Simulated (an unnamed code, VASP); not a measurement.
## Two plane-wave programs on W

INCAR

```
ALGO     = Fast           # electronic algorithm
EDIFF    = 1E-7           # SCF threshold, eV
ENCUT    = 520            # plane-wave cutoff, eV
GGA      = PS             # functional
ISIF     = 2              # what is computed and relaxed
ISMEAR   = 0              # smearing method
LASPH    = True           # aspherical terms in the spheres
LCHARG   = False          # write CHGCAR
LREAL    = False          # projectors in reciprocal space
LWAVE    = False          # write WAVECAR
NBANDS   = 13             # bands
NELM     = 60             # most SCF steps
PREC     = Accurate       # precision mode
SIGMA    = 0.15           # smearing width, eV
```

The input KPOINTS:

```
k-points
0
Gamma
  30 30 30
```

File POSCAR:

```
W
1.0
   -1.6649773294      1.6649773294      1.4152307300
    1.6649773294     -1.6649773294      1.4152307300
    1.6649773294      1.6649773294     -1.4152307300
W
1
Direct
    0.0000000000      0.0000000000      0.0000000000
```

Input for the unnamed code:

```yaml
crystal:
  lattice:
    - [-1.6649773294, 1.6649773294, 1.41523073]
    - [1.6649773294, -1.6649773294, 1.41523073]
    - [1.6649773294, 1.6649773294, -1.41523073]
  atoms:
    - { symbol: W, position: [0.0, 0.0, 0.0] }
basis:
  ecutwfc: 420
kpoints:
  mp_grid: { grid: [30, 30, 30] }
hamiltonian:
  xc: pbesol
scf:
  occupations: { method: gaussian, width: 0.15 }
output:
  forces: true
  stress: true
  eigenvalues: true
```

Alike in both runs: task single point; functional PBEsol; k mesh 30 × 30 × 30; occupations gaussian, width 0.15 eV; no spin polarisation.

```csv
,VASP,unnamed code
version,VASP 6.6.1,unnamed code
potentials or method,"VASP PAW PBE potentials, release 64 (W_sv)","scalar-relativistic, plane waves, PAW"
plane-wave cutoff (eV),520,420
valence electrons in the cell,14,14
```

The unnamed code gave:

* gap on the k mesh at the Fermi level (eV): none
* pressure (GPa): 4.3
* traceless stress, the component that is largest in VASP (GPa): 29.18

What did VASP give for the same quantities?

gap on the k mesh at the Fermi level (eV): none; pressure (GPa): 5.0; traceless stress, the component that is largest in VASP (GPa): 29.32.

VASP's potentials were made for PBE, not for PBEsol. A gap of «none» marks a metal or a gap that the smearing closes.

Spin-orbit coupling is off throughout.

Run times:

- unnamed code: 9.2 s of wall time on 1 thread of an Intel Xeon 6975P-C (Granite Rapids), started by `dft run input.yaml --threads 1 --pin off --max-ram 2560MiB --backend cpu --events-out ev --progress --plain --runs-dir out`.

Each time is that of a single run on a shared host, so it is rough. A time includes anything else that the run computed. The unnamed code was a development build.
